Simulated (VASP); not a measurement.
Input of a VASP 6.6.1 run:

File INCAR:

```
ALGO = Normal
EDIFF = 1E-6
ENCUT = 520
GGA = PE
ISIF = 2
ISMEAR = -1
LASPH = T
LCHARG = F
LREAL = Auto
LWAVE = F
NBANDS = 46
NELM = 60
PREC = Accurate
SIGMA = 0.19
```

Contents of KPOINTS:

```
k-points
0
Gamma
  2 2 2
```

The input POSCAR:

```
BeSiSb2
1.0
    8.2460800000      0.0000000000      0.0000000000
    0.0000000000      8.2460800000      0.0000000000
    0.0000000000      0.0000000000      5.7808800000
Be Sb Si
4 8 4
Direct
    0.0060862858     -0.0063344037      0.0200478128
   -0.0027328137      0.4927096269      0.0069818090
    0.5141035498     -0.0002281084      0.0164291596
    0.5208163151      0.4850972826     -0.0235906990
    0.0039377498      0.2534542474      0.2334800238
    0.2405285906     -0.0047260031      0.7819911501
    0.0020431526      0.7583718567      0.2234460843
    0.2482640236      0.4912000611      0.7634886038
    0.5054527727      0.2612458283      0.2340941172
    0.7530972292     -0.0004203209      0.7819480771
    0.4875797955      0.7498856426      0.2273558697
    0.7570347365      0.4963378963      0.7624434342
    0.2661618612      0.2314668303      0.4848384675
    0.2709908223      0.7774908805      0.4818864948
    0.7405152509      0.2323972118      0.5214636872
    0.7465776466      0.7498087576      0.4649456484
```

Potentials or basis: VASP PAW PBE potentials, release 64 (Be, Sb, Si).

Launch:

```bash
$ cat potpaw_PBE.64/Be/POTCAR potpaw_PBE.64/Sb/POTCAR potpaw_PBE.64/Si/POTCAR > POTCAR
$ mpirun -np 1 vasp_std > vasp.out
```

**Question.** Estimate the pressure.

**Answer.** 2.8 GPa.

**Question.** Predict the band gap on the k mesh.

**Answer.** Zero (bands 32 and 33 overlap by 0.01 eV).

**Question.** Estimate the largest force.

**Answer.** 3.865 eV/Å.

Stress tensor (GPa, compression positive):
```
 4.06 -0.17 -2.23
-0.17  1.64 -1.14
-2.23 -1.14  2.63
```

Caveat: the k points lie up to 0.54 Å⁻¹ apart; the atoms stand as in a frame of molecular dynamics; spin-orbit coupling is left out, which moves the levels of the heavy elements; forces of over 1 eV/Å act on the atoms, so gaps and moduli don't describe the material at rest.

Cost: the PBE single point behind this (16 atoms in its input) took 2.7 min of wall time on one MPI rank of AMD EPYC 7R13 (Zen 3). The host was shared, so the time is rough.
